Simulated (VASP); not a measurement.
# LiZnCl3 (Pm-3m) in VASP: notebook

The runs below take LiZnCl3 through relaxation of cell and atoms, single point, with PBE.

Program: VASP 6.6.1. These are calculated values, not measurements. Logs are shortened: lines on timing, memory, paths and dates and some standing lists are left out, and cuts for length are marked.

### 1 The cell of the first run

It takes space group Pm-3m (No. 221, cubic). Conventional cell: a = 4.533 Å, b = 4.533 Å, c = 4.533 Å, α = 90.00°, β = 90.00°, γ = 90.00°. Within 4.2 Å of Li (site symmetry m-3m) lie 12 Cl at 3.21 Å and 8 Zn at 3.93 Å. Zn (site symmetry m-3m) has 6 Cl at 2.27 Å within 3.0 Å. Cl (site symmetry 4/mmm) has 2 Zn at 2.27 Å within 3.0 Å.

### 2 Relaxation of cell and atoms, PBE

Input file INCAR:

```
SYSTEM = LiZnCl3
ALGO = Normal
EDIFF = 1E-6
EDIFFG = -0.04
ENCUT = 600
GGA = PE
IBRION = 2
ISIF = 3
ISMEAR = 0
LASPH = .True.
LCHARG = .False.
LREAL = .False.
LWAVE = .False.
NELM = 60
NSW = 90
PREC = Accurate
SIGMA = 0.1
```

Input file KPOINTS:

```
k-points
0
Gamma
  4 4 4
  0 0 0
```

Input file POSCAR:

```
LiZnCl3
1.0
    4.5331555200      0.0000000000      0.0000000000
    0.0000000000      4.5331555200      0.0000000000
    0.0000000000      0.0000000000      4.5331555200
Li Zn Cl
1 1 3
Direct
    0.5000000000      0.5000000000      0.5000000000
    0.0000000000      0.0000000000      0.0000000000
    0.5000000000      0.0000000000      0.0000000000
    0.0000000000      0.5000000000      0.0000000000
    0.0000000000      0.0000000000      0.5000000000
```

Potentials or basis: VASP PAW PBE potentials, release 64 (Li_sv, Zn, Cl).

Run with:

```
cat potpaw_PBE.64/Li_sv/POTCAR potpaw_PBE.64/Zn/POTCAR potpaw_PBE.64/Cl/POTCAR > POTCAR
mpirun -np 1 vasp_std > vasp.out
```

OUTCAR:

```text
SYSTEM = LiZnCl3
   EDIFF = 1E-6
   EDIFFG = -0.04
   ENCUT = 600
   GGA = PE
   IBRION = 2
   ISIF = 3
   ISMEAR = 0
   LASPH = .True.
   LREAL = .False.
   NELM = 60
   NSW = 90
   PREC = Accurate

 ion  position               nearest neighbor table
   1  0.500  0.500  0.500-
   2  0.000  0.000  0.000-   3 2.27   4 2.27   5 2.27   5 2.27   4 2.27   3 2.27
   3  0.500  0.000  0.000-   2 2.27   2 2.27
   4  0.000  0.500  0.000-   2 2.27   2 2.27
   5  0.000  0.000  0.500-   2 2.27   2 2.27

  LATTYP: Found a simple cubic cell.
 ALAT       =     4.5331555200

  Lattice vectors:

 A1 = (   4.5331555200,   0.0000000000,   0.0000000000)
 A2 = (   0.0000000000,   4.5331555200,   0.0000000000)
 A3 = (   0.0000000000,   0.0000000000,   4.5331555200)

Analysis of symmetry for initial positions (statically):
=====================================================================
 Subroutine PRICEL returns:
 Original cell was already a primitive cell.

 Routine SETGRP: Setting up the symmetry group for a
 simple cubic supercell.

 Subroutine GETGRP returns: Found 48 space group operations
 (whereof 48 operations were pure point group operations)
 out of a pool of 48 trial point group operations.

The static configuration has the point symmetry O_h .

Analysis of symmetry for dynamics (positions and initial velocities):
=====================================================================
 Subroutine PRICEL returns:
 Original cell was already a primitive cell.

 Routine SETGRP: Setting up the symmetry group for a
 simple cubic supercell.

 Subroutine GETGRP returns: Found 48 space group operations
 (whereof 48 operations were pure point group operations)
 out of a pool of 48 trial point group operations.

The dynamic configuration has the point symmetry O_h .

 Subroutine INISYM returns: Found 48 space group operations
 (whereof 48 operations are pure point group operations),
 and found     1 'primitive' translations

----------------------------------------------------------------------------------------

                                     Primitive cell

  volume of cell :      93.1541

  direct lattice vectors                    reciprocal lattice vectors
     4.533155520  0.000000000  0.000000000     0.220596888  0.000000000  0.000000000
     0.000000000  4.533155520  0.000000000     0.000000000  0.220596888  0.000000000
     0.000000000  0.000000000  4.533155520     0.000000000  0.000000000  0.220596888

  length of vectors
     4.533155520  4.533155520  4.533155520     0.220596888  0.220596888  0.220596888

  position of ions in fractional coordinates (direct lattice)
     0.500000000  0.500000000  0.500000000
     0.000000000  0.000000000  0.000000000
     0.500000000  0.000000000  0.000000000
     0.000000000  0.500000000  0.000000000
     0.000000000  0.000000000  0.500000000

  ion indices of the primitive-cell ions
   primitive index   ion index
                 1           1
                 2           2
                 3           3
                 4           4
                 5           5

----------------------------------------------------------------------------------------

 KPOINTS: k-points

Automatic generation of k-mesh.
 Grid dimensions read from file:
 generate k-points for:    4    4    4

 Generating k-lattice:

  Cartesian coordinates                     Fractional coordinates (reciprocal lattice)
     0.055149222  0.000000000  0.000000000     0.250000000  0.000000000  0.000000000
     0.000000000  0.055149222  0.000000000     0.000000000  0.250000000  0.000000000
     0.000000000  0.000000000  0.055149222     0.000000000  0.000000000  0.250000000

[... 48 lines left out ...]
   ISYM   =      2    0-nonsym 1-usesym 2-fastsym
   POTIM  = 0.5000    time-step for ionic-motion
   TEBEG  =    0.0;   TEEND  =   0.0 temperature during run
   PSTRESS=    0.0 pullay stress
   NELECT =      36.0000    total number of electrons
   NUPDOWN=      -1.0000    fix difference up-down
   EMIN   =  10.00;   EMAX   =-10.00  energy-range for DOS
   EFERMI =   0.00;   METHOD = LEGACY
   ISMEAR =     0;   SIGMA  =   0.10  broadening in eV -4-tet -1-fermi 0-gaus
   EFERMI_NEDOS =   21; number of points for ismear=-14 and -15
   IALGO  =     38    algorithm
   IMIX   =      4    mixing-type and parameters
     AMIX     =   0.40;   BMIX     =  1.00
     AMIX_MAG =   1.60;   BMIX_MAG =  1.00
  volume/ion in A,a.u.               =      18.63       125.73
  Fermi-wavevector in a.u.,A,eV,Ry     =   1.192454  2.253412 19.346764  1.421947
  Thomas-Fermi vector in A             =   2.328492
   LORBIT       =      0    0 simple, 1 ext, 2 COOP (PROOUT), +10 PAW based schemes
   GGA     = PE    functional components
   LHFCALC =     F    Hartree Fock is set to
   AEXX    =    0.0000 exact exchange contribution
   IVDW    =     0    specifies the selected vdW correction
   LEPSILON=     F    determine dielectric tensor
   LRPA    =     F    only Hartree local field effects (RPA)
 conjugate gradient relaxation of ions
 non-spin polarized calculation
 Gauss-broadening in eV      SIGMA  =   0.10
  energy-cutoff  :      600.00
  volume of cell :       93.15
 maximum number of plane-waves:      3136
   NGX = 19   NGY = 19   NGZ = 19

--------------------------------------- Ionic step        1  -------------------------------------------

 number of electron      36.0000038 magnetization

 Free energy of the ion-electron system (eV)
  ---------------------------------------------------
  ext. energy  EPLUGINS =         0.00000000
  ---------------------------------------------------
  free energy    TOTEN  =       -13.16693523 eV

  energy without entropy =      -13.16693523  energy(sigma->0) =      -13.16693523

------------------------ aborting loop because EDIFF is reached ----------------------------------------

  FORCE on cell =-STRESS in cart. coord.  units (eV):
  Direction    XX          YY          ZZ          XY          YZ          ZX
  --------------------------------------------------------------------------------------
  -------------------------------------------------------------------------------------
  Total        8.3492632      8.3492632      8.3492632      0.0000000      0.0000000     -0.0000000
  in kB      143.6008055    143.6008055    143.6008055      0.0000000      0.0000000     -0.0000000
  external PRESSURE =     143.6008055 kB  Pullay stress =       0.0000000 kB

 VOLUME and BASIS-vectors are now :
 -----------------------------------------------------------------------------
  energy-cutoff  :      600.00
  volume of cell :       93.15
      direct lattice vectors                 reciprocal lattice vectors
     4.533155520  0.000000000  0.000000000     0.220596888  0.000000000  0.000000000
     0.000000000  4.533155520  0.000000000     0.000000000  0.220596888  0.000000000
     0.000000000  0.000000000  4.533155520     0.000000000  0.000000000  0.220596888

 POSITION                                       TOTAL-FORCE (eV/Angst)
 -----------------------------------------------------------------------------------
      2.26658      2.26658      2.26658         0.000000      0.000000      0.000000
      0.00000      0.00000      0.00000         0.000000      0.000000      0.000000
      2.26658      0.00000      0.00000         0.000000      0.000000      0.000000
      0.00000      2.26658      0.00000         0.000000      0.000000      0.000000
      0.00000      0.00000      2.26658         0.000000      0.000000      0.000000
 -----------------------------------------------------------------------------------
    total drift:                                0.000000      0.000000     -0.000000

  FREE ENERGIE OF THE ION-ELECTRON SYSTEM (eV)
  ---------------------------------------------------
  free  energy   TOTEN  =       -13.1669352281 eV

  energy  without entropy=      -13.1669352281  energy(sigma->0) =      -13.16693523

--------------------------------------- Ionic step        2  -------------------------------------------

 number of electron      36.0000016 magnetization

 Free energy of the ion-electron system (eV)
  ---------------------------------------------------
  ext. energy  EPLUGINS =         0.00000000
  ---------------------------------------------------
  free energy    TOTEN  =       -14.03056040 eV

  energy without entropy =      -14.03056040  energy(sigma->0) =      -14.03056040

 E-fermi :   0.4163     XC(G=0):  -8.1021

 val. band max:       -0.1004692522   @ k =   0.5000   0.5000   0.5000
 cond. band min:       1.5106532508   @ k =   0.0000   0.0000   0.0000
 fundamental gap:      1.6111225030
 Fermi energy:         0.4162674902

 k-point     1 :       0.0000    0.0000    0.0000
  band No.  band energies     occupation
      1     -46.5352      2.00000
      2     -14.1375      2.00000
      3     -13.1144      2.00000
      4     -13.1144      2.00000
      5      -5.1455      2.00000
      6      -5.1455      2.00000
[... 239 lines left out ...]
     21       6.4886      0.00000
     22       6.4886      0.00000

------------------------ aborting loop because EDIFF is reached ----------------------------------------

  FORCE on cell =-STRESS in cart. coord.  units (eV):
  Direction    XX          YY          ZZ          XY          YZ          ZX
  --------------------------------------------------------------------------------------
  -------------------------------------------------------------------------------------
  Total       -0.1314298     -0.1314298     -0.1314298      0.0000000      0.0000000      0.0000000
  in kB       -1.7916703     -1.7916703     -1.7916703      0.0000000      0.0000000      0.0000000
  external PRESSURE =      -1.7916703 kB  Pullay stress =       0.0000000 kB

 VOLUME and BASIS-vectors are now :
 -----------------------------------------------------------------------------
  energy-cutoff  :      600.00
  volume of cell :      117.53
      direct lattice vectors                 reciprocal lattice vectors
     4.898338020 -0.000000000 -0.000000000     0.204150876 -0.000000000 -0.000000000
     0.000000000  4.898338020 -0.000000000     0.000000000  0.204150876 -0.000000000
     0.000000000  0.000000000  4.898338020     0.000000000  0.000000000  0.204150876

 POSITION                                       TOTAL-FORCE (eV/Angst)
 -----------------------------------------------------------------------------------
      2.44917      2.44917      2.44917         0.000000      0.000000      0.000000
      0.00000      0.00000      0.00000        -0.000000     -0.000000      0.000000
      2.44917     -0.00000     -0.00000        -0.000000      0.000000      0.000000
      0.00000      2.44917     -0.00000         0.000000     -0.000000      0.000000
      0.00000      0.00000      2.44917        -0.000000     -0.000000      0.000000
 -----------------------------------------------------------------------------------
    total drift:                                0.000000      0.000000     -0.000000

  FREE ENERGIE OF THE ION-ELECTRON SYSTEM (eV)
  ---------------------------------------------------
  free  energy   TOTEN  =       -14.0305604018 eV

  energy  without entropy=      -14.0305604018  energy(sigma->0) =      -14.03056040

 reached required accuracy - stopping structural energy minimisation
```

Wall time 21 s (1 thread of Intel Xeon 8481C, shared host); peak memory 0.22 GiB.

What came out:

```
Free energy                           : -14.0306 eV
Relaxed volume                        : 23.51 Å³/atom
Relaxed cell                          : a = 4.898 Å, b = 4.898 Å, c = 4.898 Å, α = 90.00°, β = 90.00°, γ = 90.00°
Space group after relaxing (to 0.1 Å) : Pm-3m (No. 221)
Energy gained by relaxing             : 172.7 meV/atom
Ionic steps                           : 2
Pressure after relaxing               : -0.2 GPa
Band gap on the k mesh                : 1.61 eV (least direct gap 2.20 eV)
```

The path:
| step | energy change (eV) | largest force (eV/Å) | pressure (GPa) | volume (Å³) |
| --- | --- | --- | --- | --- |
| 1 | 0.0000 | 0.0000 | 14.36 | 93.15 |
| 2 | -0.8636 | 0.0000 | -0.18 | 117.53 |

Final structure:
```xyz
5
Lattice="4.8983 0.0000 0.0000 0.0000 4.8983 0.0000 0.0000 0.0000 4.8983" Properties=species:S:1:pos:R:3 pbc="T T T"
Li    2.4492    2.4492    2.4492
Zn    0.0000    0.0000    0.0000
Cl    2.4492    0.0000    0.0000
Cl    0.0000    2.4492    0.0000
Cl    0.0000    0.0000    2.4492
```

Levels at points of the mesh, in eV from the valence-band top:
| k point | band 15 | band 16 | band 17 | band 18 | band 19 | band 20 | band 21 | band 22 |
| --- | --- | --- | --- | --- | --- | --- | --- | --- |
| (0.00, 0.00, 0.00) | -0.80 | -0.59 | -0.59 | -0.59 | 1.61 | 4.09 | 8.41 | 8.41 |
| (0.50, 0.00, 0.00) | -1.12 | -1.02 | -0.65 | -0.65 | 4.56 | 5.95 | 5.97 | 7.87 |
| (0.50, 0.50, 0.00) | -1.07 | -1.07 | -0.05 | -0.01 | 6.29 | 7.03 | 7.21 | 7.23 |
| (0.50, 0.50, 0.50) | -0.04 | 0.00 | 0.00 | 0.00 | 4.85 | 6.59 | 6.59 | 6.59 |

Caveat: the cutoff is under 1.25 times the usual one of these potentials, so pressure, stress and relaxed cells hold a basis-set (Pulay) error; the volume moved by over 15 % at a fixed basis, so the end points are rough.

### 3 Single point, PBE (21.28 Å³/atom)

This run uses another cell than the first one, of 21.28 Å³/atom.

Input file INCAR:

```
SYSTEM = LiZnCl3
ALGO = Normal ; EDIFF = 1E-6
ENCUT = 520 ; GGA = PE
ISIF = 2 ; ISMEAR = 0
LASPH = .True. ; LCHARG = .False.
LREAL = .False. ; LWAVE = .False.
NBANDS = 26 ; NELM = 60
PREC = Accurate ; SIGMA = 0.02
```

Input file KPOINTS:

```
k-points
0
Gamma
  6 6 6
  0 0 0
```

POSCAR, as its differences from that of step 2:

```diff
@@ -2,5 +2,5 @@
 1.0
-    4.5331555200      0.0000000000      0.0000000000
-    0.0000000000      4.5331555200      0.0000000000
-    0.0000000000      0.0000000000      4.5331555200
+    4.7386866056      0.0000000000      0.0000000000
+    0.0000000000      4.7386866056      0.0000000000
+    0.0000000000      0.0000000000      4.7386866056
 Li Zn Cl
```

Potentials or basis: VASP PAW PBE potentials, release 64 (Li_sv, Zn, Cl).

Run with:

```
cat potpaw_PBE.64/Li_sv/POTCAR potpaw_PBE.64/Zn/POTCAR potpaw_PBE.64/Cl/POTCAR > POTCAR
mpirun -np 1 vasp_std > vasp.out
```

Run time: 17 s. Hardware: 1 thread of Intel Xeon 8481C, shared host; peak memory 0.23 GiB.

The run converged. Its results:

* Free energy: -13.9028 eV
* Band gap on the k mesh: 1.77 eV (least direct gap 2.59 eV)

Levels at points of the mesh, in eV from the valence-band top:
```
           k point  band 14  band 15  band 16  band 17  band 18  band 19  band 20  band 21  band 22  band 23
(0.00, 0.00, 0.00)    -1.09    -1.09    -0.81    -0.81    -0.81     1.77     4.02     8.19     8.19     8.81
(0.50, 0.00, 0.00)    -1.45    -1.45    -1.37    -0.89    -0.89     4.92     5.92     6.02     7.83     7.83
(0.50, 0.50, 0.00)    -1.84    -1.39    -1.39    -0.16    -0.02     6.36     6.80     7.26     7.32     7.32
(0.50, 0.50, 0.50)    -0.14    -0.14    -0.14     0.00     0.00     4.59     6.62     6.62     6.62     8.71
```

Caveat: the cutoff is under 1.25 times the usual one of these potentials, so pressure, stress and relaxed cells hold a basis-set (Pulay) error.
